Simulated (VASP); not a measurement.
Set up this calculation in VASP 6.6.1, as the native input.

- Task: single point
- Functional: PBE
- Potentials or basis: VASP PAW PBE potentials, release 64 (Pd)
- Cutoff: 400 eV
- k mesh: 15 × 15 × 15
- Occupations: fermi-dirac, width 0.1 eV
- Spin: no spin polarisation
- Dipole correction: no
- k mesh for the DOS: 23 × 23 × 23
- Occupations for the DOS: tetrahedron
- Further INCAR settings: ALGO = Normal; EDIFF = 1e-06; NBANDS = 11

The system is Pd.

```
Pd
1.0
     0.00000    1.97004    1.97004
     1.97004    0.00000    1.97004
     1.97004    1.97004    0.00000
Pd
1
Direct
  0.00000 0.00000 0.00000
```

One way to write it, as run:

POSCAR

```
Pd
1.0
    0.0000000000      1.9700400000      1.9700400000
    1.9700400000      0.0000000000      1.9700400000
    1.9700400000      1.9700400000      0.0000000000
Pd
1
Direct
    0.0000000000      0.0000000000      0.0000000000
```

INCAR.step1

```
SYSTEM = Pd
ALGO = Normal ; EDIFF = 1E-6
ENCUT = 400 ; GGA = PE
GGA_COMPAT = .False. ; ISIF = 2
ISMEAR = -1 ; LASPH = .True.
LCHARG = .True. ; LMAXMIX = 4
LORBIT = 11 ; LREAL = .False.
LWAVE = .False. ; NBANDS = 11
NEDOS = 2001 ; NELM = 120
PREC = Accurate ; SIGMA = 0.1
```

KPOINTS.step1

```
k-points
0
Gamma
  15 15 15
  0 0 0
```

INCAR.step2

```
SYSTEM = Pd
ALGO = Normal ; EDIFF = 1E-6
ENCUT = 400 ; GGA = PE
GGA_COMPAT = .False. ; ICHARG = 11
ISIF = 2 ; ISMEAR = -5
LASPH = .True. ; LCHARG = .False.
LMAXMIX = 4 ; LORBIT = 11
LREAL = .False. ; LWAVE = .False.
NBANDS = 11 ; NEDOS = 1001
NELM = 120 ; PREC = Accurate
SIGMA = 0.1
```

KPOINTS.step2

```
k-points
0
Gamma
  23 23 23
  0 0 0
```

Potentials or basis: VASP PAW PBE potentials, release 64 (Pd).

Run with:

```console
$ cat potpaw_PBE.64/Pd/POTCAR > POTCAR
$ cp INCAR.step1 INCAR
$ cp KPOINTS.step1 KPOINTS
$ mpirun -np 1 vasp_std > vasp.out
$ cp INCAR.step2 INCAR
$ cp KPOINTS.step2 KPOINTS
$ mpirun -np 1 vasp_std > vasp.out
```

It gave:

| Item | Value |
| --- | --- |
| Valence electrons inside the program's atomic spheres | Pd 9.37 |

Run time: 27 s on 1 thread of Intel Xeon 8481C (shared host), peak memory 0.15 GiB.
